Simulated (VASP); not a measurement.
Wanted: the native input for a VASP 6.6.1 run.

- Task: single point
- Functional: PBE
- Potentials or basis: VASP PAW PBE potentials, release 64 (Al, B, N)
- Cutoff: 520 eV
- k mesh: 4 × 4 × 4
- Occupations: gaussian, width 0.1 eV
- Spin: no spin polarisation
- Dipole correction: no
- Further INCAR settings: ALGO = Normal; EDIFF = 1e-07; NBANDS = 34

The structure of Al3BN2 lies in POSCAR:

```
Al3BN2
1.0
    2.5880866138     -4.5528914212      0.0000000000
    2.5880866138      4.5528914212      0.0000000000
   -0.5201266242      0.0000000000      5.2603045738
Al B N
6 2 4
Direct
    0.3951226933      0.3951226933      0.7298311491
    0.6048773067      0.6048773067      0.2701688509
    0.6043078735      0.0043296339      0.7529816275
    0.3956921265      0.9956703661      0.2470183725
    0.0043296339      0.6043078735      0.7529816275
    0.9956703661      0.3956921265      0.2470183725
    0.9750160599      0.9750160599      0.6512493826
    0.0249839401      0.0249839401      0.3487506174
    0.6665959633      0.3334040367      0.5000000000
    0.6599418890      0.3400581110      0.0000000000
    0.3400581110      0.6599418890      0.0000000000
    0.3334040367      0.6665959633      0.5000000000
```

The input as run:

INCAR

```
PREC     = Accurate       # precision mode
ENCUT    = 520            # plane-wave cutoff, eV
EDIFF    = 1E-7           # SCF threshold, eV
ISMEAR   = 0              # smearing method
SIGMA    = 0.1            # smearing width, eV
LREAL    = F              # projectors in reciprocal space
LASPH    = T              # aspherical terms in the spheres
NELM     = 60             # most SCF steps
ALGO     = Normal         # electronic algorithm
ISIF     = 2              # what is computed and relaxed
LWAVE    = F              # write WAVECAR
LCHARG   = F              # write CHGCAR
GGA      = PE             # functional
NBANDS   = 34             # bands
```

KPOINTS

```
regular mesh
0
Gamma
  4 4 4
```

Potentials or basis: VASP PAW PBE potentials, release 64 (Al, B, N).

Run with:

```console
$ cat potpaw_PBE.64/Al/POTCAR potpaw_PBE.64/B/POTCAR potpaw_PBE.64/N/POTCAR > POTCAR
$ mpirun -np 1 vasp_std > vasp.out
```

It gave:

```yaml
Pressure: -0.2 GPa
Largest_force: 0.252 eV/Å
Band_gap_on_the_k_mesh: zero (bands 22 and 23 overlap by 0.15 eV)
```

Caveat: semilocal functionals underestimate gaps, and a narrow one can read as zero.

Run time: 74 s on 1 thread of Intel(R) Xeon(R) Platinum 8488C (Sapphire Rapids), with other jobs on the host, peak memory 0.27 GiB.
